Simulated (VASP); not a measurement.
# TaN (Fm-3m) in VASP: notebook

The runs below take TaN through relaxation of cell and atoms, single point, with LDA, LDA+U.

Everything below comes from runs of VASP 6.6.1. Logs are shortened: lines on timing, memory, paths and dates and some standing lists are left out, and cuts for length are marked.

## (1) The cell of the first run

The structure is cubic, space group Fm-3m (No. 225). Conventional cell: a = 4.417 Å, b = 4.417 Å, c = 4.417 Å, α = 90.00°, β = 90.00°, γ = 90.00°. Ta (site symmetry m-3m) has 6 N at 2.21 Å within 2.9 Å. N (site symmetry m-3m) has 6 Ta at 2.21 Å within 2.9 Å.

## (2) Relaxation of cell and atoms, LDA

Contents of INCAR:

```
SYSTEM = TaN
PREC = Accurate
ENCUT = 700
EDIFF = 1E-7
ISMEAR = 0
SIGMA = 0.1
LREAL = .FALSE.
LASPH = .TRUE.
NELM = 120
ALGO = Normal
ISIF = 3
LWAVE = .FALSE.
LCHARG = .FALSE.
GGA = CA
IBRION = 2
NSW = 70
EDIFFG = -0.005
GGA_COMPAT = .FALSE.
NELMIN = 4
```

Contents of KPOINTS:

```
regular mesh
0
G
  16 16 16
  0 0 0
```

Contents of POSCAR:

```
TaN
1.0
    0.0000000000      2.2086347751      2.2086347751
    2.2086347751      0.0000000000      2.2086347751
    2.2086347751      2.2086347751      0.0000000000
Ta N
1 1
Direct
    0.5000000000      0.5000000000      0.5000000000
    0.0000000000      0.0000000000      0.0000000000
```

Potentials or basis: VASP PAW LDA potentials, release 64 (Ta_sv_GW, N).

Run with:

```sh
cat potpaw_LDA.64/Ta_sv_GW/POTCAR potpaw_LDA.64/N/POTCAR > POTCAR
mpirun -np 1 vasp_std > vasp.out
```

OUTCAR:

```text
SYSTEM = TaN
   PREC = Accurate
   ENCUT = 700
   EDIFF = 1E-7
   ISMEAR = 0
   LREAL = .FALSE.
   LASPH = .TRUE.
   NELM = 120
   ISIF = 3
   GGA = CA
   IBRION = 2
   NSW = 70
   EDIFFG = -0.005
   NELMIN = 4

 ion  position               nearest neighbor table
   1  0.500  0.500  0.500-   2 2.21   2 2.21   2 2.21   2 2.21   2 2.21   2 2.21
   2  0.000  0.000  0.000-   1 2.21   1 2.21   1 2.21   1 2.21   1 2.21   1 2.21

  LATTYP: Found a face centered cubic cell.
 ALAT       =     4.4172695502

  Lattice vectors:

 A1 = (   0.0000000000,   2.2086347751,   2.2086347751)
 A2 = (   2.2086347751,   0.0000000000,   2.2086347751)
 A3 = (   2.2086347751,   2.2086347751,   0.0000000000)

Analysis of symmetry for initial positions (statically):
=====================================================================
 Subroutine PRICEL returns:
 Original cell was already a primitive cell.

 Routine SETGRP: Setting up the symmetry group for a
 face centered cubic supercell.

 Subroutine GETGRP returns: Found 48 space group operations
 (whereof 48 operations were pure point group operations)
 out of a pool of 48 trial point group operations.

The static configuration has the point symmetry O_h .

Analysis of symmetry for dynamics (positions and initial velocities):
=====================================================================
 Subroutine PRICEL returns:
 Original cell was already a primitive cell.

 Routine SETGRP: Setting up the symmetry group for a
 face centered cubic supercell.

 Subroutine GETGRP returns: Found 48 space group operations
 (whereof 48 operations were pure point group operations)
 out of a pool of 48 trial point group operations.

The dynamic configuration has the point symmetry O_h .

 Subroutine INISYM returns: Found 48 space group operations
 (whereof 48 operations are pure point group operations),
 and found     1 'primitive' translations

----------------------------------------------------------------------------------------

                                     Primitive cell

  volume of cell :      21.5477

  direct lattice vectors                    reciprocal lattice vectors
     0.000000000  2.208634775  2.208634775    -0.226384192  0.226384192  0.226384192
     2.208634775  0.000000000  2.208634775     0.226384192 -0.226384192  0.226384192
     2.208634775  2.208634775  0.000000000     0.226384192  0.226384192 -0.226384192

  length of vectors
[... 98 lines left out ...]
   EFERMI_NEDOS =   21; number of points for ismear=-14 and -15
   IALGO  =     38    algorithm
   IMIX   =      4    mixing-type and parameters
     AMIX     =   0.40;   BMIX     =  1.00
     AMIX_MAG =   1.60;   BMIX_MAG =  1.00
  volume/ion in A,a.u.               =      10.77        72.71
  Fermi-wavevector in a.u.,A,eV,Ry     =   1.541813  2.913604 32.343606  2.377188
  Thomas-Fermi vector in A             =   2.647706
   LORBIT       =      0    0 simple, 1 ext, 2 COOP (PROOUT), +10 PAW based schemes
   GGA     = CA    functional components
   LHFCALC =     F    Hartree Fock is set to
   AEXX    =    0.0000 exact exchange contribution
   IVDW    =     0    specifies the selected vdW correction
   LEPSILON=     F    determine dielectric tensor
   LRPA    =     F    only Hartree local field effects (RPA)
 conjugate gradient relaxation of ions
 non-spin polarized calculation
 Gauss-broadening in eV      SIGMA  =   0.10
  energy-cutoff  :      700.00
  volume of cell :       21.55
 maximum number of plane-waves:       934
   NGX = 13   NGY = 13   NGZ = 13

--------------------------------------- Ionic step        1  -------------------------------------------

 number of electron      18.0000000 magnetization

 Free energy of the ion-electron system (eV)
  ---------------------------------------------------
  ext. energy  EPLUGINS =         0.00000000
  ---------------------------------------------------
  free energy    TOTEN  =       -26.62682713 eV

  energy without entropy =      -26.62104087  energy(sigma->0) =      -26.62393400

------------------------ aborting loop because EDIFF is reached ----------------------------------------

  FORCE on cell =-STRESS in cart. coord.  units (eV):
  Direction    XX          YY          ZZ          XY          YZ          ZX
  --------------------------------------------------------------------------------------
  -------------------------------------------------------------------------------------
  Total       -2.0328452     -2.0328452     -2.0328452      0.0000000     -0.0000000      0.0000000
  in kB     -151.1517487   -151.1517487   -151.1517487      0.0000000     -0.0000000      0.0000000
  external PRESSURE =    -151.1517487 kB  Pullay stress =       0.0000000 kB
[... 203 lines left out ...]
--------------------------------------- Ionic step        7  -------------------------------------------

 number of electron      18.0000000 magnetization

 Free energy of the ion-electron system (eV)
  ---------------------------------------------------
  ext. energy  EPLUGINS =         0.00000000
  ---------------------------------------------------
  free energy    TOTEN  =       -26.67255833 eV

  energy without entropy =      -26.66702700  energy(sigma->0) =      -26.66979267

 E-fermi :  13.9612     XC(G=0): -14.2424

 val. band max:       13.9471209470   @ k =  -0.3125   0.3750   0.1875
 cond. band min:      13.9662470091   @ k =  -0.3125   0.3125   0.1250
 fundamental gap:      0.0191260621
 Fermi energy:        13.9612395733

 k-point     1 :       0.0000    0.0000    0.0000
  band No.  band energies     occupation
      1     -55.1009      2.00000
      2     -21.5124      2.00000
      3     -21.5124      2.00000
      4     -21.5124      2.00000
      5      -4.8698      2.00000
      6      10.1167      2.00000
      7      10.1167      2.00000
      8      10.1167      2.00000
      9      11.7573      2.00000
     10      11.7573      2.00000
     11      11.7573      2.00000
     12      13.9850      0.73726
     13      13.9850      0.73726
[... 354 lines left out ...]
  band No.  band energies     occupation
      1     -55.0942      2.00000
      2     -21.6089      2.00000
      3     -21.5378      2.00000
      4     -21.5147      2.00000
      5      -4.6025      2.00000
      6       8.8845      2.00000
      7       9.1721      2.00000
      8       9.5366      2.00000
      9      11.9383      2.00000
     10      12.1831      2.00000
     11      12.4979      2.00000
     12      14.4572      0.00000
     13      15.3333      0.00000

 [... further k-points ...]
[... 5 lines left out ...]
  --------------------------------------------------------------------------------------
  -------------------------------------------------------------------------------------
  Total       -0.0001343     -0.0001343     -0.0001343      0.0000000     -0.0000000     -0.0000000
  in kB       -0.0104365     -0.0104365     -0.0104365      0.0000000     -0.0000000     -0.0000000
  external PRESSURE =      -0.0104365 kB  Pullay stress =       0.0000000 kB
[... 17 lines left out ...]
  FREE ENERGIE OF THE ION-ELECTRON SYSTEM (eV)
  ---------------------------------------------------
  free  energy   TOTEN  =       -26.6725583329 eV

  energy  without entropy=      -26.6670270029  energy(sigma->0) =      -26.66979267

 reached required accuracy - stopping structural energy minimisation
```

CONTCAR:

```text
TaN
   1.00000000000000
    -0.0000000000000000    2.1763521505259362    2.1763521505259362
     2.1763521505259362   -0.0000000000000000    2.1763521505259362
     2.1763521505259362    2.1763521505259362    0.0000000000000000
  Ta              N
     1     1
Direct
     0.5000000000000000    0.5000000000000000    0.5000000000000000
     0.0000000000000000    0.0000000000000000    0.0000000000000000

  0.00000000E+00  0.00000000E+00  0.00000000E+00
  0.00000000E+00  0.00000000E+00  0.00000000E+00
```

It took 2.4 min on 1 thread of Intel Xeon 6975P-C (Granite Rapids), shared host; peak memory 0.23 GiB.

What came out:

```yaml
Free_energy: -26.6726 eV
Relaxed_volume: 10.31 Å³/atom
Relaxed_cell: a = 3.078 Å, b = 3.078 Å, c = 3.078 Å, α = 60.00°, β = 60.00°, γ = 60.00°
Space_group_after_relaxing_to_0.1_Å: Fm-3m (No. 225)
Energy_gained_by_relaxing: 22.9 meV/atom
Ionic_steps: 7
Pressure_after_relaxing: 0.0 GPa
Band_gap_on_the_k_mesh: zero (bands 9 and 10 overlap by 4.20 eV)
```

Step by step:
| step | energy change (eV) | largest force (eV/Å) | pressure (GPa) | volume (Å³) |
| --- | --- | --- | --- | --- |
| 1 | 0.0000 | 0.0000 | -15.12 | 21.55 |
| 2 | 0.2556 | 0.0000 | 50.98 | 18.53 |
| 3 | -0.0457 | 0.0000 | -0.66 | 20.65 |
| 4 | -0.0457 | 0.0000 | -0.08 | 20.62 |
| 5 | -0.0457 | 0.0000 | 0.25 | 20.60 |
| 6 | -0.0457 | 0.0000 | -0.51 | 20.64 |
| 7 | -0.0457 | 0.0000 | 0.00 | 20.62 |

Final structure:
```
Ta N
1.0
     0.00000    2.17635    2.17635
     2.17635    0.00000    2.17635
     2.17635    2.17635    0.00000
Ta N
1 1
Direct
  0.50000 0.50000 0.50000
  0.00000 0.00000 0.00000
```

Levels at points of the mesh, in eV from the Fermi level:
| k point | band 6 | band 7 | band 8 | band 9 | band 10 | band 11 | band 12 | band 13 |
| --- | --- | --- | --- | --- | --- | --- | --- | --- |
| (0.00, 0.00, 0.00) | -3.84 | -3.84 | -3.84 | -2.20 | -2.20 | -2.20 | 0.02 | 0.02 |
| (0.50, 0.00, 0.00) | -10.57 | -7.78 | -7.78 | 1.99 | 1.99 | 2.10 | 4.03 | 7.85 |
| (0.50, 0.50, 0.00) | -6.58 | -5.67 | -4.62 | -4.62 | 2.17 | 3.73 | 3.73 | 4.97 |

Caveat: the highest band is partly filled, so the run has too few bands; spin-orbit coupling is left out, which moves the levels of the heavy elements. LDA usually gives volumes a few per cent too small.

## (3) Single point, LDA+U

This run uses another cell than the first one, of 10.28 Å³/atom.

Contents of INCAR:

```
SYSTEM = TaN
  ALGO = Normal
  EDIFF = 1E-6
  ENCUT = 700
  GGA_COMPAT = .FALSE.
  ISIF = 2
  ISMEAR = 0
  LASPH = .TRUE.
  LCHARG = .FALSE.
  LDAU = .TRUE.
  LDAUJ = 0 0
  LDAUL = 2 -1
  LDAUPRINT = 1
  LDAUTYPE = 2
  LDAUU = 8 0
  LMAXMIX = 4
  LREAL = .FALSE.
  LWAVE = .FALSE.
  NBANDS = 16
  NELM = 200
  PREC = Accurate
  SIGMA = 0.1
```

Contents of KPOINTS:

```
k-points
0
G
  16 16 16
  0 0 0
```

Contents of POSCAR:

```
TaN
1.0
    0.0000000000      2.1742390259      2.1742390259
    2.1742390259      0.0000000000      2.1742390259
    2.1742390259      2.1742390259      0.0000000000
Ta N
1 1
Direct
    0.5000000000      0.5000000000      0.5000000000
    0.0000000000      0.0000000000      0.0000000000
```

Potentials or basis: VASP PAW LDA potentials, release 64 (Ta_sv_GW, N).

Run with:

```sh
cat potpaw_LDA.64/Ta_sv_GW/POTCAR potpaw_LDA.64/N/POTCAR > POTCAR
mpirun -np 1 vasp_std > vasp.out
```

Wall time 1.9 min (1 thread of Intel Xeon Platinum 8259CL at 2.50GHz (Skylake/Cascade Lake), shared host); peak memory 0.21 GiB.

Results (log left out):

```yaml
Free_energy: -19.4689 eV
Pressure: 29.3 GPa
Band_gap_on_the_k_mesh: zero (bands 9 and 10 overlap by 4.16 eV)
```

Levels at points of the mesh, in eV from the Fermi level:
| k point | band 6 | band 7 | band 8 | band 9 | band 10 | band 11 | band 12 | band 13 |
| --- | --- | --- | --- | --- | --- | --- | --- | --- |
| (0.00, 0.00, 0.00) | -4.41 | -4.41 | -4.41 | -2.05 | -2.05 | -2.05 | 0.80 | 0.80 |
| (0.50, 0.00, 0.00) | -11.19 | -7.79 | -7.79 | 2.11 | 2.31 | 2.31 | 3.00 | 8.38 |
| (0.50, 0.50, 0.00) | -7.38 | -5.70 | -5.26 | -5.26 | 3.07 | 4.14 | 4.14 | 5.10 |

Eigenvalues of the final occupation matrices:
```tsv
site	spin	trace	eigenvalues
site 1 d	1	1.11	0.18 0.18 0.25 0.25 0.25
site 1 d	2	1.11	0.18 0.18 0.25 0.25 0.25
```

Caveat: the cell stands under pressure; spin-orbit coupling is left out, which moves the levels of the heavy elements; U without spin polarisation on a metal has little footing.

The gap in the log of VASP goes by the Fermi energy; the results here count the filled bands.